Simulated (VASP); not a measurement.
# Ti6C in VASP: further runs

Runs on Ti6C. Level: PBE. Tasks: single point.

Everything below comes from runs of VASP 6.6.1. Logs are shortened: lines on timing, memory, paths and dates and some standing lists are left out, and cuts for length are marked.

### 1 The cell of the first run

The cell holds a slab with vacuum, 7 atoms: a = 4.604 Å, b = 4.604 Å, c = 19.997 Å, α = 90.00°, β = 90.00°, γ = 120.00°.

### 2 Single point, PBE

Contents of INCAR:

```
SYSTEM = Ti6C
PREC     = Accurate       ! precision mode
ENCUT    = 520            ! plane-wave cutoff, eV
EDIFF    = 1E-7           ! SCF threshold, eV
ISMEAR   = 0              ! smearing method
SIGMA    = 0.1            ! smearing width, eV
LREAL    = .False.        ! projectors in reciprocal space
LASPH    = .True.         ! aspherical terms in the spheres
NELM     = 100            ! most SCF steps
ALGO     = Normal         ! electronic algorithm
ISIF     = 2              ! what is computed and relaxed
LWAVE    = .False.        ! write WAVECAR
LCHARG   = .False.        ! write CHGCAR
LDIPOL   = .True.       
IDIPOL   = 3            
DIPOL    = 0.5 0.5 0.338
GGA      = PE             ! functional
NBANDS   = 47             ! bands
```

Contents of KPOINTS:

```
regular mesh
0
Gamma
  6 6 1
  0 0 0
```

Contents of POSCAR:

```
Ti6C
1.0
    4.6037402166      0.0000000000      0.0000000000
   -2.3018701083      3.9869559800      0.0000000000
    0.0000000000      0.0000000000     19.9968207969
Ti C
6 1
Direct
    0.6666666667      0.3333333333      0.2000317971
    0.3333333333      0.6666666667      0.2470259940
    0.0000000000      0.0000000000      0.2940201911
    0.6666666667      0.3333333333      0.3353091166
    0.3333333333      0.6666666667      0.3717707096
    0.0000000000      0.0000000000      0.4249085834
    0.0000000000      0.2222222222      0.4942271437
```

Potentials or basis: VASP PAW PBE potentials, release 64 (Ti_sv, C).

Launch:

```
cat potpaw_PBE.64/Ti_sv/POTCAR potpaw_PBE.64/C/POTCAR > POTCAR
mpirun -np 1 vasp_std > vasp.out
```

OUTCAR:

```text
SYSTEM = Ti6C
   PREC = Accurate
   ENCUT = 520
   EDIFF = 1E-7
   ISMEAR = 0
   LREAL = .False.
   LASPH = .True.
   NELM = 100
   ISIF = 2
   GGA = PE

 ion  position               nearest neighbor table
   1  0.667  0.333  0.200-   4 2.71   2 2.82   2 2.82   2 2.82
   2  0.333  0.667  0.247-   5 2.49   1 2.82   1 2.82   1 2.82   3 2.82   3 2.82   3 2.82
   3  0.000  0.000  0.294-   6 2.62   4 2.78   4 2.78   4 2.78   2 2.82   2 2.82   2 2.82
   4  0.667  0.333  0.335-   1 2.71   5 2.76   5 2.76   5 2.76   3 2.78   3 2.78   3 2.78
   5  0.333  0.667  0.372-   2 2.49   4 2.76   4 2.76   4 2.76   6 2.86   6 2.86   6 2.86
   6  0.000  0.000  0.425-   7 1.72   3 2.62   5 2.86   5 2.86   5 2.86
   7  0.000  0.222  0.494-   6 1.72

  LATTYP: Found a hexagonal cell.
 ALAT       =     4.6037402166
 C/A-ratio  =     4.3436032131

  Lattice vectors:

 A1 = (   4.6037402166,   0.0000000000,   0.0000000000)
 A2 = (  -2.3018701083,   3.9869559800,   0.0000000000)
 A3 = (   0.0000000000,   0.0000000000,  19.9968207969)

Analysis of symmetry for initial positions (statically):
=====================================================================
 Subroutine PRICEL returns:
 Original cell was already a primitive cell.

 Routine SETGRP: Setting up the symmetry group for a
 hexagonal supercell.

 Subroutine GETGRP returns: Found  1 space group operations
 (whereof  1 operations were pure point group operations)
 out of a pool of 24 trial point group operations.

The static configuration has the point symmetry C_1 .

Analysis of symmetry for dynamics (positions and initial velocities):
=====================================================================
 Subroutine PRICEL returns:
 Original cell was already a primitive cell.

 Routine SETGRP: Setting up the symmetry group for a
 hexagonal supercell.

 Subroutine GETGRP returns: Found  1 space group operations
 (whereof  1 operations were pure point group operations)
 out of a pool of 24 trial point group operations.

The dynamic configuration has the point symmetry C_1 .

 Subroutine INISYM returns: Found  1 space group operations
 (whereof  1 operations are pure point group operations),
 and found     1 'primitive' translations

----------------------------------------------------------------------------------------

                                     Primitive cell

  volume of cell :     367.0398

  direct lattice vectors                    reciprocal lattice vectors
     4.603740217  0.000000000  0.000000000     0.217214689  0.125408959  0.000000000
    -2.301870108  3.986955980  0.000000000     0.000000000  0.250817918  0.000000000
     0.000000000  0.000000000 19.996820797     0.000000000  0.000000000  0.050007949

  length of vectors
     4.603740217  4.603740217 19.996820797     0.250817918  0.250817918  0.050007949

  position of ions in fractional coordinates (direct lattice)
     0.666666667  0.333333333  0.200031797
     0.333333333  0.666666667  0.247025994
     0.000000000  0.000000000  0.294020191
     0.666666667  0.333333333  0.335309117
     0.333333333  0.666666667  0.371770710
     0.000000000  0.000000000  0.424908583
     0.000000000  0.222222222  0.494227144

  ion indices of the primitive-cell ions
   primitive index   ion index
                 1           1
                 2           2
                 3           3
                 4           4
                 5           5
                 6           6
                 7           7

----------------------------------------------------------------------------------------

 KPOINTS: regular mesh

Automatic generation of k-mesh.
 Grid dimensions read from file:
 generate k-points for:    6    6    1

 Generating k-lattice:

  Cartesian coordinates                     Fractional coordinates (reciprocal lattice)
     0.036202448  0.020901493  0.000000000     0.166666667  0.000000000  0.000000000
     0.000000000  0.041802986  0.000000000     0.000000000  0.166666667  0.000000000
     0.000000000  0.000000000  0.050007949     0.000000000  0.000000000  1.000000000

  Length of vectors
     0.041802986  0.041802986  0.050007949

  Shift w.r.t. Gamma in fractional coordinates (k-lattice)
     0.000000000  0.000000000  0.000000000

 Subroutine IBZKPT returns following result:
 ===========================================

 Found     20 irreducible k-points:

 Following reciprocal coordinates:
            Coordinates               Weight
  0.000000  0.000000  0.000000      1.000000
  0.166667  0.000000  0.000000      2.000000
  0.000000  0.166667  0.000000      2.000000
 -0.166667  0.166667  0.000000      2.000000
  0.333333  0.000000  0.000000      2.000000
  0.000000  0.333333  0.000000      2.000000
[... 12 lines left out ...]
  0.500000 -0.166667  0.000000      2.000000
  0.333333  0.333333  0.000000      2.000000
   k-points           NKPTS =     20   k-points in BZ     NKDIM =     20   number of bands    NBANDS=     47
   number of dos      NEDOS =    301   number of ions     NIONS =      7
   total plane-waves  NPLWV = 194400
   dimension x,y,z NGX =    36 NGY =   36 NGZ =  150
   dimension x,y,z NGXF=    72 NGYF=   72 NGZF=  300
   ions per type =               6   1
   NGX,Y,Z   is equivalent  to a cutoff of  13.00, 13.00, 12.47 a.u.
   NGXF,Y,Z  is equivalent  to a cutoff of  26.00, 26.00, 24.94 a.u.
 SYSTEM =  Ti6C
   PREC   = accura    normal or accurate (medium, high low for compatibility)
   ISTART =      0    job   : 0-new  1-cont  2-samecut
   ICHARG =      2    charge: 1-file 2-atom 10-const
   ISPIN  =      1    spin polarized calculation?
   LNONCOLLINEAR =      F non collinear calculations
   LSORBIT =      F    spin-orbit coupling
   LASPH  =      T    aspherical Exc in radial PAW
   ENCUT  =  520.0 eV  38.22 Ry    6.18 a.u.   8.56  8.56 37.18*2*pi/ulx,y,z
   NELM   =    100;   NELMIN=  2; NELMDL= -5     # of ELM steps
   EDIFF  = 0.1E-06   stopping-criterion for ELM
   LREAL  =      F    real-space projection
   EDIFFG = 0.1E-05   stopping-criterion for IOM
   NSW    =      0    number of steps for IOM
   IBRION =     -1    ionic relax: 0-MD 1-quasi-New 2-CG
   NFREE  =      0    steps in history (QN), initial steepest desc. (CG)
   ISIF   =      2    stress and relaxation
   ISYM   =      2    0-nonsym 1-usesym 2-fastsym
   POTIM  = 0.5000    time-step for ionic-motion
   TEBEG  =    0.0;   TEEND  =   0.0 temperature during run
   PSTRESS=    0.0 pullay stress
   NELECT =      76.0000    total number of electrons
   NUPDOWN=      -1.0000    fix difference up-down
   EMIN   =  10.00;   EMAX   =-10.00  energy-range for DOS
   EFERMI =   0.00;   METHOD = LEGACY
   ISMEAR =     0;   SIGMA  =   0.10  broadening in eV -4-tet -1-fermi 0-gaus
   EFERMI_NEDOS =   21; number of points for ismear=-14 and -15
   IALGO  =     38    algorithm
   IMIX   =      4    mixing-type and parameters
     AMIX     =   0.40;   BMIX     =  1.00
     AMIX_MAG =   1.60;   BMIX_MAG =  1.00
  volume/ion in A,a.u.               =      52.43       353.84
  Fermi-wavevector in a.u.,A,eV,Ry     =   0.968519  1.830236 12.762669  0.938030
  Thomas-Fermi vector in A             =   2.098495
   LORBIT       =      0    0 simple, 1 ext, 2 COOP (PROOUT), +10 PAW based schemes
   GGA     = PE    functional components
   LHFCALC =     F    Hartree Fock is set to
   AEXX    =    0.0000 exact exchange contribution
   IVDW    =     0    specifies the selected vdW correction
   LEPSILON=     F    determine dielectric tensor
   LRPA    =     F    only Hartree local field effects (RPA)
 non-spin polarized calculation
 Gauss-broadening in eV      SIGMA  =   0.10
  energy-cutoff  :      520.00
  volume of cell :      367.04
 maximum number of plane-waves:      9981
 NGX is ok and might be reduce to    36

 dipolmoment           0.000000      0.000000     -0.007162 electrons x Angstroem

 number of electron      75.9999981 magnetization

 dipolmoment           0.000000      0.000000      0.287464 electrons x Angstroem

 Free energy of the ion-electron system (eV)
  ---------------------------------------------------
  ext. energy  EPLUGINS =         0.00000000
  ---------------------------------------------------
  free energy    TOTEN  =       -46.98606452 eV

  energy without entropy =      -46.92565342  energy(sigma->0) =      -46.95585897

 E-fermi :  -0.8290     XC(G=0):  -4.5821

 val. band max:       -0.8374917835   @ k =   0.0000   0.5000   0.0000
 cond. band min:      -0.8223725252   @ k =   0.5000   0.0000   0.0000
 fundamental gap:      0.0151192583
 Fermi energy:        -0.8290038821

 k-point     1 :       0.0000    0.0000    0.0000
  band No.  band energies     occupation
      1     -57.9470      2.00000
      2     -57.4296      2.00000
      3     -57.3129      2.00000
      4     -57.2762      2.00000
      5     -57.1341      2.00000
      6     -56.8097      2.00000
[... 39 lines left out ...]
     46       0.5143      0.00000
     47       0.9348      0.00000

 k-point     2 :       0.1667    0.0000    0.0000
  band No.  band energies     occupation
      1     -57.9464      2.00000
      2     -57.4190      2.00000
      3     -57.3152      2.00000
      4     -57.2824      2.00000
      5     -57.1364      2.00000
      6     -56.8102      2.00000
[... 39 lines left out ...]
     46       0.6150      0.00000
     47       0.8885      0.00000

 k-point     3 :       0.0000    0.1667    0.0000
  band No.  band energies     occupation
      1     -57.9464      2.00000
      2     -57.4190      2.00000
      3     -57.3152      2.00000
      4     -57.2824      2.00000
      5     -57.1364      2.00000
      6     -56.8102      2.00000
[... 39 lines left out ...]
     46       0.5416      0.00000
     47       0.8866      0.00000

 k-point     4 :      -0.1667    0.1667    0.0000
  band No.  band energies     occupation
      1     -57.9464      2.00000
      2     -57.4190      2.00000
      3     -57.3152      2.00000
      4     -57.2824      2.00000
      5     -57.1364      2.00000
      6     -56.8102      2.00000
[... 739 lines left out ...]
     46       0.5016      0.00000
     47       0.6600      0.00000

 k-point    19 :       0.5000   -0.1667    0.0000
  band No.  band energies     occupation
      1     -57.9447      2.00000
      2     -57.3704      2.00000
      3     -57.3325      2.00000
      4     -57.3077      2.00000
      5     -57.1433      2.00000
      6     -56.8118      2.00000
[... 39 lines left out ...]
     46       0.6472      0.00000
     47       0.7617      0.00000

 k-point    20 :       0.3333    0.3333    0.0000
  band No.  band energies     occupation
      1     -57.9445      2.00000
      2     -57.3546      2.00000
      3     -57.3341      2.00000
      4     -57.3209      2.00000
      5     -57.1444      2.00000
      6     -56.8121      2.00000
[... 39 lines left out ...]
     46       0.4682      0.00000
     47       0.6114      0.00000

------------------------ aborting loop because EDIFF is reached ----------------------------------------

 vacuum level on the upper side and lower side of the slab       (xc-potential included)         1.368        -1.457

  FORCE on cell =-STRESS in cart. coord.  units (eV):
  Direction    XX          YY          ZZ          XY          YZ          ZX
  --------------------------------------------------------------------------------------
  -------------------------------------------------------------------------------------
  Total       -0.9232782     -1.8925919     -0.1190433     -0.8118052      3.2182573     -1.5508481
  in kB       -4.0302313     -8.2614133     -0.5196397     -3.5436369     14.0481179     -6.7696567
  external PRESSURE =      -4.2704281 kB  Pullay stress =       0.0000000 kB

 VOLUME and BASIS-vectors are now :
 -----------------------------------------------------------------------------
  energy-cutoff  :      520.00
  volume of cell :      367.04
      direct lattice vectors                 reciprocal lattice vectors
     4.603740217  0.000000000  0.000000000     0.217214689  0.125408959  0.000000000
    -2.301870108  3.986955980  0.000000000     0.000000000  0.250817918  0.000000000
     0.000000000  0.000000000 19.996820797     0.000000000  0.000000000  0.050007949

 POSITION                                       TOTAL-FORCE (eV/Angst)
 -----------------------------------------------------------------------------------
      2.30187      1.32899      4.00000         0.034862      0.050495     -0.138237
     -0.00000      2.65797      4.93973        -0.053729      0.008350      0.707526
      0.00000      0.00000      5.87947         0.048428     -0.045706     -0.542129
      2.30187      1.32899      6.70512         0.155910      0.051682     -0.690770
     -0.00000      2.65797      7.43423        -0.143486     -0.602147      0.940591
      0.00000      0.00000      8.49682         0.918831     -1.488871     -0.378533
     -0.51153      0.88599      9.88297        -0.960816      2.026196      0.101551
 -----------------------------------------------------------------------------------
    total drift:                                0.000009     -0.000018      0.000272

  FREE ENERGIE OF THE ION-ELECTRON SYSTEM (eV)
  ---------------------------------------------------
  free  energy   TOTEN  =       -46.9860645221 eV

  energy  without entropy=      -46.9256534165  energy(sigma->0) =      -46.95585897

 vacuum level on the upper side and lower side of the slab         5.334         2.456
```

Wall time 39 min (1 thread of AMD EPYC, shared host); peak memory 0.55 GiB.

Results:

```
Free energy            : -46.9861 eV
Largest force          : 2.245 eV/Å
Band gap on the k mesh : zero (bands 38 and 39 overlap by 0.21 eV)
```

Forces in eV/Å, atoms in the order of the input:
```
Ti   0.035  0.050 -0.138
Ti  -0.054  0.008  0.708
Ti   0.048 -0.046 -0.542
Ti   0.156  0.052 -0.691
Ti  -0.143 -0.602  0.941
Ti   0.919 -1.489 -0.379
C   -0.961  2.026  0.102
```

(Part 1 of 2 ends here.)

The gap in the log of VASP goes by the Fermi energy; the results here count the filled bands.